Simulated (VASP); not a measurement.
# K3Pd (Pm-3m) in VASP: further runs

Aim: see how the results for K3Pd move with the level of theory and the settings. Levels: PBE, PBE+D3(BJ). Tasks: single point.

Program: VASP 6.6.1. These are calculated values, not measurements. Logs are shortened: lines on timing, memory, paths and dates and some standing lists are left out, and cuts for length are marked.

### Step 1. The cell of the first run

It takes space group Pm-3m (No. 221, cubic). The conventional cell has a = 5.445 Å, b = 5.445 Å, c = 5.445 Å, α = 90.00°, β = 90.00°, γ = 90.00°. Within 5.1 Å of K (site symmetry 4/mmm) lie 8 K at 3.85 Å and 4 Pd at 3.85 Å. Pd (site symmetry m-3m) has 12 K at 3.85 Å within 5.1 Å.

### Step 2. Single point, PBE

Contents of INCAR:

```
SYSTEM = K3Pd
PREC     = Accurate       ! precision mode
ENCUT    = 500            ! plane-wave cutoff, eV
EDIFF    = 1E-6           ! SCF threshold, eV
ISMEAR   = 0              ! smearing method
SIGMA    = 0.1            ! smearing width, eV
LREAL    = .False.        ! projectors in reciprocal space
LASPH    = .True.         ! aspherical terms in the spheres
NELM     = 120            ! most SCF steps
ALGO     = Normal         ! electronic algorithm
ISIF     = 2              ! what is computed and relaxed
LWAVE    = .False.        ! write WAVECAR
LCHARG   = .False.        ! write CHGCAR
GGA      = PE             ! functional
ISYM     = 0            
NBANDS   = 26             ! bands
GGA_COMPAT= .False.
```

Contents of KPOINTS:

```
regular mesh
0
Gamma
  4 1 3
  0 0 0
```

Contents of POSCAR:

```
K3Pd
1.0
    5.4450130000      0.0000000000      0.0000000000
    0.0000000000      5.4450130000      0.0000000000
    0.0000000000      0.0000000000      5.4450130000
K Pd
3 1
Direct
    0.5000000000      0.5000000000      0.0000000000
    0.5000000000      0.0000000000      0.5000000000
    0.0000000000      0.5000000000      0.5000000000
    0.0000000000      0.0000000000      0.0000000000
```

Potentials or basis: VASP PAW PBE potentials, release 64 (K_sv, Pd).

Run with:

```console
cat potpaw_PBE.64/K_sv/POTCAR potpaw_PBE.64/Pd/POTCAR > POTCAR
mpirun -np 1 vasp_std > vasp.out
```

OUTCAR:

```text
SYSTEM = K3Pd
   PREC = Accurate
   ENCUT = 500
   EDIFF = 1E-6
   ISMEAR = 0
   LREAL = .False.
   LASPH = .True.
   NELM = 120
   ISIF = 2
   GGA = PE
   ISYM = 0

 ion  position               nearest neighbor table
   1  0.500  0.500  0.000-
   2  0.500  0.000  0.500-
   3  0.000  0.500  0.500-
   4  0.000  0.000  0.000-

IMPORTANT INFORMATION: All symmetrisations will be switched off!
NOSYMM: (Re-)initialisation of all symmetry stuff for point group C_1.

----------------------------------------------------------------------------------------

                                     Primitive cell

  volume of cell :     161.4347

  direct lattice vectors                    reciprocal lattice vectors
     5.445013000  0.000000000  0.000000000     0.183654291  0.000000000  0.000000000
     0.000000000  5.445013000  0.000000000     0.000000000  0.183654291  0.000000000
     0.000000000  0.000000000  5.445013000     0.000000000  0.000000000  0.183654291

  length of vectors
     5.445013000  5.445013000  5.445013000     0.183654291  0.183654291  0.183654291

  position of ions in fractional coordinates (direct lattice)
     0.500000000  0.500000000  0.000000000
     0.500000000  0.000000000  0.500000000
     0.000000000  0.500000000  0.500000000
     0.000000000  0.000000000  0.000000000

  ion indices of the primitive-cell ions
   primitive index   ion index
                 1           1
                 2           2
                 3           3
                 4           4

----------------------------------------------------------------------------------------

 KPOINTS: regular mesh

Automatic generation of k-mesh.
 Grid dimensions read from file:
 generate k-points for:    4    1    3

 Generating k-lattice:

  Cartesian coordinates                     Fractional coordinates (reciprocal lattice)
     0.045913573  0.000000000  0.000000000     0.250000000  0.000000000  0.000000000
     0.000000000  0.183654291  0.000000000     0.000000000  1.000000000  0.000000000
     0.000000000  0.000000000  0.061218097     0.000000000  0.000000000  0.333333333

  Length of vectors
     0.045913573  0.183654291  0.061218097

  Shift w.r.t. Gamma in fractional coordinates (k-lattice)
     0.000000000  0.000000000  0.000000000

 -----------------------------------------------------------------------------
|                                                                             |
|           W    W    AA    RRRRR   N    N  II  N    N   GGGG   !!!           |
|           W    W   A  A   R    R  NN   N  II  NN   N  G    G  !!!           |
|           W    W  A    A  R    R  N N  N  II  N N  N  G       !!!           |
|           W WW W  AAAAAA  RRRRR   N  N N  II  N  N N  G  GGG   !            |
|           WW  WW  A    A  R   R   N   NN  II  N   NN  G    G                |
|           W    W  A    A  R    R  N    N  II  N    N   GGGG   !!!           |
|                                                                             |
|     Your reciprocal lattice and k-lattice belong to different lattice       |
|     classes:                                                                |
|                                                                             |
|        The reciprocal lattice is simple cubic,                              |
|        whereas your k-lattice is simple orthorhombic.                       |
|                                                                             |
|     Results are often still useful ...                                      |
|                                                                             |
 -----------------------------------------------------------------------------

 WARNING: IBZKPT: internal override: KBLOWUP is changed to .FALSE.
      ... skipping the blow-up phase ...

 Subroutine IBZKPT returns following result:
 ===========================================

 Found      7 irreducible k-points:

 Following reciprocal coordinates:
            Coordinates               Weight
  0.000000  0.000000  0.000000      1.000000
  0.250000  0.000000  0.000000      2.000000
  0.500000  0.000000  0.000000      1.000000
  0.000000  0.000000  0.333333      2.000000
  0.250000  0.000000  0.333333      2.000000
  0.500000  0.000000  0.333333      2.000000
 -0.250000  0.000000  0.333333      2.000000
   k-points           NKPTS =      7   k-points in BZ     NKDIM =      7   number of bands    NBANDS=     26
   number of dos      NEDOS =    301   number of ions     NIONS =      4
   total plane-waves  NPLWV =  64000
   dimension x,y,z NGX =    40 NGY =   40 NGZ =   40
   dimension x,y,z NGXF=    80 NGYF=   80 NGZF=   80
   ions per type =               3   1
   NGX,Y,Z   is equivalent  to a cutoff of  12.21, 12.21, 12.21 a.u.
   NGXF,Y,Z  is equivalent  to a cutoff of  24.43, 24.43, 24.43 a.u.
 SYSTEM =  K3Pd
   PREC   = accura    normal or accurate (medium, high low for compatibility)
   ISTART =      0    job   : 0-new  1-cont  2-samecut
   ICHARG =      2    charge: 1-file 2-atom 10-const
   ISPIN  =      1    spin polarized calculation?
   LNONCOLLINEAR =      F non collinear calculations
   LSORBIT =      F    spin-orbit coupling
   LASPH  =      T    aspherical Exc in radial PAW
   ENCUT  =  500.0 eV  36.75 Ry    6.06 a.u.   9.93  9.93  9.93*2*pi/ulx,y,z
   NELM   =    120;   NELMIN=  2; NELMDL= -5     # of ELM steps
   EDIFF  = 0.1E-05   stopping-criterion for ELM
   LREAL  =      F    real-space projection
   EDIFFG = 0.1E-04   stopping-criterion for IOM
   NSW    =      0    number of steps for IOM
   IBRION =     -1    ionic relax: 0-MD 1-quasi-New 2-CG
   NFREE  =      0    steps in history (QN), initial steepest desc. (CG)
   ISIF   =      2    stress and relaxation
   ISYM   =      0    0-nonsym 1-usesym 2-fastsym
   POTIM  = 0.5000    time-step for ionic-motion
   TEBEG  =    0.0;   TEEND  =   0.0 temperature during run
   PSTRESS=    0.0 pullay stress
   NELECT =      37.0000    total number of electrons
   NUPDOWN=      -1.0000    fix difference up-down
   EMIN   =  10.00;   EMAX   =-10.00  energy-range for DOS
   EFERMI =   0.00;   METHOD = LEGACY
   ISMEAR =     0;   SIGMA  =   0.10  broadening in eV -4-tet -1-fermi 0-gaus
   EFERMI_NEDOS =   21; number of points for ismear=-14 and -15
   IALGO  =     38    algorithm
   IMIX   =      4    mixing-type and parameters
     AMIX     =   0.40;   BMIX     =  1.00
     AMIX_MAG =   1.60;   BMIX_MAG =  1.00
  volume/ion in A,a.u.               =      40.36       272.35
  Fermi-wavevector in a.u.,A,eV,Ry     =   1.001866  1.893253 13.656662  1.003736
  Thomas-Fermi vector in A             =   2.134316
   LORBIT       =      0    0 simple, 1 ext, 2 COOP (PROOUT), +10 PAW based schemes
   GGA     = PE    functional components
   LHFCALC =     F    Hartree Fock is set to
   AEXX    =    0.0000 exact exchange contribution
   IVDW    =     0    specifies the selected vdW correction
   LEPSILON=     F    determine dielectric tensor
   LRPA    =     F    only Hartree local field effects (RPA)
 non-spin polarized calculation
 Gauss-broadening in eV      SIGMA  =   0.10
  energy-cutoff  :      500.00
  volume of cell :      161.43
 maximum number of plane-waves:      4116
   NGX = 19   NGY = 19   NGZ = 19

 number of electron      37.0000014 magnetization

 Free energy of the ion-electron system (eV)
  ---------------------------------------------------
  ext. energy  EPLUGINS =         0.00000000
  ---------------------------------------------------
  free energy    TOTEN  =        -8.37328697 eV

  energy without entropy =       -8.35700632  energy(sigma->0) =       -8.36514664

 E-fermi :   1.1607     XC(G=0):  -7.3773

 val. band max:        0.9691711191   @ k =   0.0000   0.0000   0.3333
 cond. band min:       1.2096988704   @ k =  -0.2500   0.0000   0.3333
 fundamental gap:      0.2405277513
 Fermi energy:         1.1606645954

 k-point     1 :       0.0000    0.0000    0.0000
  band No.  band energies     occupation
      1     -30.5203      2.00000
      2     -30.4209      2.00000
      3     -30.3817      2.00000
      4     -14.1748      2.00000
      5     -14.1263      2.00000
      6     -14.1243      2.00000
[... 18 lines left out ...]
     25       4.6468      0.00000
     26       4.6542      0.00000

 k-point     2 :       0.2500    0.0000    0.0000
  band No.  band energies     occupation
      1     -30.5173      2.00000
      2     -30.4236      2.00000
      3     -30.3819      2.00000
      4     -14.1477      2.00000
      5     -14.0997      2.00000
      6     -14.0963      2.00000
[... 18 lines left out ...]
     25       4.7837      0.00000
     26       4.8002      0.00000

 k-point     3 :       0.5000    0.0000    0.0000
  band No.  band energies     occupation
      1     -30.5141      2.00000
      2     -30.4264      2.00000
      3     -30.3821      2.00000
      4     -14.1109      2.00000
      5     -14.0598      2.00000
      6     -14.0501      2.00000
[... 18 lines left out ...]
     25       4.8965      0.00000
     26       4.9146      0.00000

 k-point     4 :       0.0000    0.0000    0.3333
  band No.  band energies     occupation
      1     -30.5174      2.00000
      2     -30.4189      2.00000
      3     -30.3863      2.00000
      4     -14.1483      2.00000
      5     -14.0983      2.00000
      6     -14.0675      2.00000
[... 18 lines left out ...]
     25       4.8649      0.00000
     26       4.8670      0.00000

 k-point     5 :       0.2500    0.0000    0.3333
  band No.  band energies     occupation
      1     -30.5157      2.00000
      2     -30.4196      2.00000
      3     -30.3871      2.00000
      4     -14.1776      2.00000
      5     -14.0690      2.00000
      6     -14.0259      2.00000
[... 18 lines left out ...]
     25       5.0972      0.00000
     26       5.1566      0.00000

 k-point     6 :       0.5000    0.0000    0.3333
  band No.  band energies     occupation
      1     -30.5140      2.00000
      2     -30.4204      2.00000
      3     -30.3879      2.00000
      4     -14.1917      2.00000
      5     -14.0465      2.00000
      6     -14.0097      2.00000
[... 18 lines left out ...]
     25       4.8336      0.00000
     26       5.4535      0.00000

 k-point     7 :      -0.2500    0.0000    0.3333
  band No.  band energies     occupation
      1     -30.5157      2.00000
      2     -30.4196      2.00000
      3     -30.3871      2.00000
      4     -14.1776      2.00000
      5     -14.0690      2.00000
      6     -14.0259      2.00000
[... 18 lines left out ...]
     25       5.0972      0.00000
     26       5.1567      0.00000

------------------------ aborting loop because EDIFF is reached ----------------------------------------

  FORCE on cell =-STRESS in cart. coord.  units (eV):
  Direction    XX          YY          ZZ          XY          YZ          ZX
  --------------------------------------------------------------------------------------
  -------------------------------------------------------------------------------------
  Total        0.5445995     -2.9822000      0.8223458      0.0000077     -0.0000118     -0.0000047
  in kB        5.4049420    -29.5971973      8.1614679      0.0000766     -0.0001171     -0.0000465
  external PRESSURE =      -5.3435958 kB  Pullay stress =       0.0000000 kB

 VOLUME and BASIS-vectors are now :
 -----------------------------------------------------------------------------
  energy-cutoff  :      500.00
  volume of cell :      161.43
      direct lattice vectors                 reciprocal lattice vectors
     5.445013000  0.000000000  0.000000000     0.183654291  0.000000000  0.000000000
     0.000000000  5.445013000  0.000000000     0.000000000  0.183654291  0.000000000
     0.000000000  0.000000000  5.445013000     0.000000000  0.000000000  0.183654291

 POSITION                                       TOTAL-FORCE (eV/Angst)
 -----------------------------------------------------------------------------------
      2.72251      2.72251      0.00000        -0.000005      0.000005      0.000003
      2.72251      0.00000      2.72251         0.000002     -0.000001      0.000001
      0.00000      2.72251      2.72251        -0.000000     -0.000007     -0.000004
      0.00000      0.00000      0.00000         0.000003      0.000003      0.000000
 -----------------------------------------------------------------------------------
    total drift:                               -0.000001     -0.000010     -0.000003

  FREE ENERGIE OF THE ION-ELECTRON SYSTEM (eV)
  ---------------------------------------------------
  free  energy   TOTEN  =        -8.3732869672 eV

  energy  without entropy=       -8.3570063202  energy(sigma->0) =       -8.36514664
```

Run time: 34 s. Hardware: 1 thread of Intel Xeon 8481C, shared host; peak memory 0.24 GiB.

The run converged, but its numbers aren't listed here, since they failed a check.

Caveat: the k points lie up to 1.15 Å⁻¹ apart, too coarse for converged energies and pressures of a metal.

[end of part 1 of 3]
